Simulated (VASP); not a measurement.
Here is a VASP 6.6.1 calculation.

File INCAR:

```
SYSTEM = H2CI2
PREC = Accurate ; ENCUT = 600
EDIFF = 1E-6 ; ISMEAR = 0
SIGMA = 0.02 ; LREAL = .False.
LASPH = .True. ; NELM = 100
ALGO = Normal ; ISIF = 3
LWAVE = .False. ; LCHARG = .False.
GGA = PE ; IBRION = 2
NSW = 100 ; EDIFFG = -0.005
```

The input KPOINTS:

```
Automatic mesh
0
Gamma
  6 6 6
  0 0 0
```

Contents of POSCAR:

```
H2CI2
1.0
    0.0000000000      6.5583690178      2.5555677836
    3.9987865545      0.0000000000      2.5555677836
    3.9987865545      6.5583690178      0.0000000000
H C I
2 1 2
Direct
    0.7664260978      0.9929381023      0.2335739022
    0.9929381023      0.7664260978      0.0070618977
    0.9983980400      0.9983980400      0.0016019600
    0.3665865910      0.0916711689      0.9083288311
    0.0916711689      0.3665865910      0.6334134090
```

Potentials or basis: VASP PAW PBE potentials, release 64 (H, C, I).

Launch:

```console
$ cat potpaw_PBE.64/H/POTCAR potpaw_PBE.64/C/POTCAR potpaw_PBE.64/I/POTCAR > POTCAR
$ mpirun -np 1 vasp_std > vasp.out
```

Task: What does it give for the band gap on the k mesh?

Result: 2.95 eV (least direct gap 3.05 eV).

Task: Estimate the space group after relaxing (to 0.1 Å).

Result: Fmm2 (No. 42).

Final structure:
```
H C I
1.0
     0.00000    6.52502    2.56197
     4.03900    0.00000    2.56197
     4.03900    6.52502    0.00000
H C I
2 1 2
Direct
  0.76763 0.99210 0.23237
  0.99210 0.76763 0.00790
  0.99851 0.99851 0.00149
  0.36691 0.09086 0.90914
  0.09086 0.36691 0.63309
```

Caveat: spin-orbit coupling is left out, which moves the levels of the heavy elements. Zero-point motion and thermal expansion aren't in these numbers.

Timing: the PBE cell relaxation behind this (5 atoms in its input) took 10 min of wall time on one MPI rank of Intel Xeon 6975P-C (Granite Rapids). The host was shared with other jobs.
